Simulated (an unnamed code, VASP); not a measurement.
**One calculation of NiO, two programs**

Contents of INCAR:

```
SYSTEM = NiO
  PREC = Accurate
  ENCUT = 700
  EDIFF = 1E-6
  ISMEAR = 0
  SIGMA = 0.05
  LREAL = .False.
  LASPH = .True.
  NELM = 200
  ALGO = Normal
  ISIF = 2
  LWAVE = .False.
  LCHARG = .False.
  ISPIN = 2
  MAGMOM = 1.54 -1.54 0 0
  LORBIT = 11
  LMAXMIX = 4
  LDAU = .True.
  LDAUTYPE = 2
  LDAUL = 2 -1
  LDAUU = 4 0
  LDAUJ = 0 0
  LDAUPRINT = 1
  GGA = CA
  NBANDS = 36
  GGA_COMPAT = .False.
```

The input KPOINTS:

```
regular mesh
0
Gamma
  8 8 8
  0 0 0
```

POSCAR

```
NiO
1.0
    0.0000000000      2.0913095100      2.0913095100
    2.0913095100      0.0000000000      2.0913095100
    4.1826190200      4.1826190200      0.0000000000
Ni O
2 2
Direct
    0.0000000000      0.0000000000      0.0000000000
    0.0000000000      0.0000000000      0.5000000000
    0.5000000000      0.5000000000      0.2500000000
    0.5000000000      0.5000000000      0.7500000000
```

Input for the unnamed code:

```yaml
crystal:
  lattice:
    - [0.0, 2.09130951, 2.09130951]
    - [2.09130951, 0.0, 2.09130951]
    - [4.18261902, 4.18261902, 0.0]
  atoms:
    - { symbol: Ni, position: [0.0, 0.0, 0.0], spin: 1.64 }
    - { symbol: O, position: [0.5, 0.5, 0.25] }
    - { symbol: Ni, position: [0.0, 0.0, 0.5], spin: -1.64 }
    - { symbol: O, position: [0.5, 0.5, 0.75] }
basis:
  ecutwfc: 420
  ecutrho_ratio: 4
kpoints:
  mp_grid: { grid: [8, 8, 8] }
hamiltonian:
  xc: lda
  hubbard:
    sites:
      - { site: 0, l: d, u_eff: 4.0, starting_ns: [{ spin: up, occupation_matrix: s0up }, { spin: down, occupation_matrix: s0down }] }
      - { site: 2, l: d, u_eff: 4.0, starting_ns: [{ spin: up, occupation_matrix: s2up }, { spin: down, occupation_matrix: s2down }] }
    occupation_matrices:
      s0up:
        matrix:
          - [0.97, 0.0, 0.0, 0.0, 0.0]
          - [0.0, 0.97, 0.0, 0.0, 0.0]
          - [0.0, 0.0, 0.97, 0.0, 0.0]
          - [0.0, 0.0, 0.0, 0.97, 0.0]
          - [0.0, 0.0, 0.0, 0.0, 0.97]
      s0down:
        matrix:
          - [0.02, 0.0, 0.0, 0.0, 0.0]
          - [0.0, 0.97, 0.0, 0.0, 0.0]
          - [0.0, 0.0, 0.97, 0.0, 0.0]
          - [0.0, 0.0, 0.0, 0.02, 0.0]
          - [0.0, 0.0, 0.0, 0.0, 0.97]
      s2up:
        matrix:
          - [0.02, 0.0, 0.0, 0.0, 0.0]
          - [0.0, 0.97, 0.0, 0.0, 0.0]
          - [0.0, 0.0, 0.97, 0.0, 0.0]
          - [0.0, 0.0, 0.0, 0.02, 0.0]
          - [0.0, 0.0, 0.0, 0.0, 0.97]
      s2down:
        matrix:
          - [0.97, 0.0, 0.0, 0.0, 0.0]
          - [0.0, 0.97, 0.0, 0.0, 0.0]
          - [0.0, 0.0, 0.97, 0.0, 0.0]
          - [0.0, 0.0, 0.0, 0.97, 0.0]
          - [0.0, 0.0, 0.0, 0.0, 0.97]
    ns_hold: { iters: 8 }
scf:
  occupations: { method: gaussian, width: 0.05 }
  lower_state_search: "off"
  max_iter: 150
output:
  forces: true
  stress: true
  eigenvalues: true
  populations: true
  hubbard: { sites: [{ site: 0, l: d }, { site: 2, l: d }] }
magnetization:
  spin_polarized: true
  spin_locking: { lock_spins: true, n_iters: 12 }
```

Alike in both runs: task single point; functional LDA; k mesh 8 × 8 × 8; occupations gaussian, width 0.05 eV; collinear spin; Hubbard terms Ni d U = 4.0 eV.

```csv
,VASP,unnamed code
version,VASP 6.6.1,unnamed code
potentials or method,"VASP PAW LDA potentials, release 64 (Ni_sv_GW, O)","scalar-relativistic, plane waves, PAW"
plane-wave cutoff (eV),700,420
valence electrons in the cell,48,48
```

```csv
,VASP,unnamed code,unnamed code less VASP
gap on the k mesh at the Fermi level (eV),2.38,2.18,-0.206
least direct gap on the mesh (eV),2.81,2.65,-0.161
pressure (GPa),-13.8,-12.2,+1.66
net moment per atom (μB),0.00,0.00,0.000
size of the moment on the site where the two differ most (μB),1.59,1.54,-0.053
```

LDA's correlation is that of Perdew and Zunger in VASP and of Perdew and Wang (1992) in the unnamed code. Site moments also hang on the region over which each program counts them. The programs project onto different local orbitals, so the same U acts differently, and such runs can settle in different states. The unnamed code's warnings: stress scf threshold loose.

How long it took:

- unnamed code: 11 s of wall time on 2 threads of an Arm Neoverse V1, started by `dft run input.yaml --threads 2 --pin off --max-ram 3072MiB --backend cpu --events-out ev --progress --plain --runs-dir out`.

Each time is that of a single run on a shared host, so it is rough. A time includes anything else that the run computed. The unnamed code was a development build. These times show the scale of the cost.
